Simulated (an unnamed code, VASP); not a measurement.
# Two plane-wave programs on WS2

```xyz
3
Lattice="3.1835 0.0000 0.0000 -1.5918 2.7570 0.0000 0.0000 0.0000 16.9506" Properties=species:S:1:pos:R:3 pbc="T T T"
W    -0.0571    1.8712    0.0736
S     1.5690    0.8823   15.3494
S     1.6716    0.9225    1.5276
```

Change from the starting cell: all atoms moved at random (sigma 0.1 Å a component).

Alike in both runs: task single point; functional PBEsol; k mesh 12 × 12 × 2; occupations gaussian, width 0.05 eV; no spin polarisation.

```csv
,VASP,unnamed code
version,VASP 6.6.1,unnamed code
potentials or method,"VASP PAW PBE potentials, release 64 (W_sv, S)","scalar-relativistic, plane waves, PAW"
plane-wave cutoff (eV),500,420
valence electrons in the cell,26,26
```

|  | VASP | unnamed code | unnamed code less VASP |
| --- | --- | --- | --- |
| gap on the k mesh at the Fermi level (eV) | 1.59 | 1.58 | -0.013 |
| least direct gap on the mesh (eV) | 1.78 | 1.78 | -0.004 |
| rms of the force components (eV/Å) | 1.796 | 1.793 | -0.0039 |

VASP's potentials were made for PBE, not for PBEsol. Atom by atom the forces differ by 0.011 eV/Å (rms over components).

Spin-orbit coupling is off throughout.

Run times:

- unnamed code: 56 s of wall time on 1 thread of an Intel Xeon at 2.5 GHz (Skylake/Cascade Lake), started by `dft run input.yaml --threads 1 --pin off --max-ram 2560MiB --backend cpu --events-out ev --progress --plain --runs-dir out`.

Each time is that of a single run on a host shared with other jobs, which can slow it. A time includes anything else that the run computed. The unnamed code was a development build. These times show the scale of the cost.
